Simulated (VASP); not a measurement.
Set up this calculation in VASP 6.6.1, as the native input.

```
Task                   : single point
Functional             : PBEsol
Potentials or basis    : VASP PAW PBE potentials, release 64 (Se, In_d)
Cutoff                 : 400 eV
k mesh                 : 12 × 12 × 1
Occupations            : gaussian, width 0.04 eV
Spin                   : no spin polarisation
Dipole correction      : yes
Further INCAR settings : ALGO = Normal; EDIFF = 1e-06; NBANDS = 27; NELMDL = -8
```

The structure of InSe lies in POSCAR:

```
InSe
1.0
    4.0625412605      0.0000000000      0.0000000000
   -2.0312706302      3.5182639355      0.0000000000
    0.0000000000      0.0000000000     27.3600000000
Se In
2 2
Direct
    0.0000000000      0.0000000000      0.5285027837
    0.0000000000      0.0000000000      0.7211596900
    0.6666666667      0.3333333333      0.5741050491
    0.6666666667      0.3333333333      0.6756325620
```

The input as run:

INCAR

```
ALGO = Normal ; DIPOL = 0.5 0.5 0.625
EDIFF = 1E-6 ; ENCUT = 400
GGA = PS ; GGA_COMPAT = F
IDIPOL = 3 ; ISIF = 2
ISMEAR = 0 ; LASPH = T
LCHARG = T ; LDIPOL = T
LELF = T ; LREAL = F
LVACPOTAV = T ; LVHAR = T
LWAVE = F ; NBANDS = 27
NELM = 120 ; NELMDL = -8
PREC = Accurate ; SIGMA = 0.04
```

KPOINTS

```
k-points
0
Gamma
  12 12 1
```

Potentials or basis: VASP PAW PBE potentials, release 64 (Se, In_d).

Command:

```sh
$ cat potpaw_PBE.64/Se/POTCAR potpaw_PBE.64/In_d/POTCAR > POTCAR
$ mpirun -np 1 vasp_std > vasp.out
```

Results of the run:

The largest force is 0.024 eV/Å and the band gap on the k mesh is 1.34 eV (least direct gap 1.42 eV).

Caveat: the PAW data sets were made with another functional, which shifts forces and pressure a little; spin-orbit coupling is left out, which moves the levels of the heavy elements.

It took 3 min on 1 thread of Intel(R) Xeon(R) Processor (Emerald Rapids), on a shared host, peak memory 0.43 GiB.
